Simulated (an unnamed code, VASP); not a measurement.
**One calculation of Ti, two programs**

File INCAR:

```
  ALGO = Normal
  EDIFF = 1E-6
  ENCUT = 500
  GGA = PE
  GGA_COMPAT = F
  ISIF = 2
  ISMEAR = 0
  LASPH = T
  LCHARG = T
  LELF = T
  LREAL = F
  LVHAR = T
  LWAVE = F
  NBANDS = 25
  NELM = 120
  PREC = Accurate
  SIGMA = 0.15
```

The input KPOINTS:

```
k-points
0
Gamma
  12 12 14
```

The input POSCAR:

```
Ti
1.0
    4.5790987804      0.0000000000      0.0000000000
   -2.2895493902      3.9656158702      0.0000000000
    0.0000000000      0.0000000000      2.8317615649
Ti
3
Direct
   -0.0164442838      0.0000000000      0.0000000000
    0.3415554752      0.6666666667      0.5000000000
    0.6748888086      0.3333333333      0.5000000000
```

Input for the unnamed code:

```yaml
crystal:
  lattice:
    - [4.5790987804, 0.0, 0.0]
    - [-2.2895493902, 3.9656158702, 0.0]
    - [0.0, 0.0, 2.8317615649]
  atoms:
    - { symbol: Ti, position: [-0.0164442838, 0.0, 0.0] }
    - { symbol: Ti, position: [0.3415554752, 0.6666666667, 0.5] }
    - { symbol: Ti, position: [0.6748888086, 0.3333333333, 0.5] }
basis:
  ecutwfc: 520.0
kpoints:
  mp_grid: { grid: [12, 12, 14] }
hamiltonian:
  xc: pbe
  pseudopotentials: { kind: paw, paw: { folder: soft_1 } }
scf:
  occupations: { method: gaussian, width: 0.15 }
output:
  forces: true
  stress: true
  eigenvalues: true
```

Change from the starting cell: mode 4 frozen in at -0.000 Å and mode 5 at -0.075 Å (largest displacements).

Alike in both runs: task single point; functional PBE; k mesh 12 × 12 × 14; occupations gaussian, width 0.15 eV; no spin polarisation.

```csv
,VASP,unnamed code
version,VASP 6.6.1,unnamed code
potentials or method,"VASP PAW PBE potentials, release 64 (Ti_sv)","scalar-relativistic, plane waves, PAW"
plane-wave cutoff (eV),500,520
valence electrons in the cell,36,36
```

The unnamed code gave:

| Quantity | Value |
| --- | --- |
| gap on the k mesh at the Fermi level (eV) | none |
| pressure (GPa) | 0.3 |
| traceless stress, the component that is largest in VASP (GPa) | 0.39 |
| rms of the force components (eV/Å) | 0.142 |

What did VASP give for the same quantities?

gap on the k mesh at the Fermi level (eV): none; pressure (GPa): 0.1; traceless stress, the component that is largest in VASP (GPa): 0.39; rms of the force components (eV/Å): 0.140.

Atom by atom the forces differ by 0.002 eV/Å (rms over components). A gap of «none» marks a metal or a gap that the smearing closes. The functional is the same, so the differences come from potentials, cutoffs and numerics.

Run times:

|  | unnamed code | VASP |
| --- | --- | --- |
| wall time | 62 s | not given |
| run on | 2 threads | 1 core |
| processor | Arm Neoverse N1 | Intel Xeon 6975P-C (Granite Rapids) |
| launch command | `dft run input.yaml --threads 2 --pin off --max-ram 4096MiB --backend cpu --events-out ev --progress --plain --runs-dir out` | `mpirun -np 1 vasp_std > vasp.out` |

Each time is that of a single run on a host shared with other jobs, which can slow it. A time includes anything else that the run computed. The unnamed code was a development build.
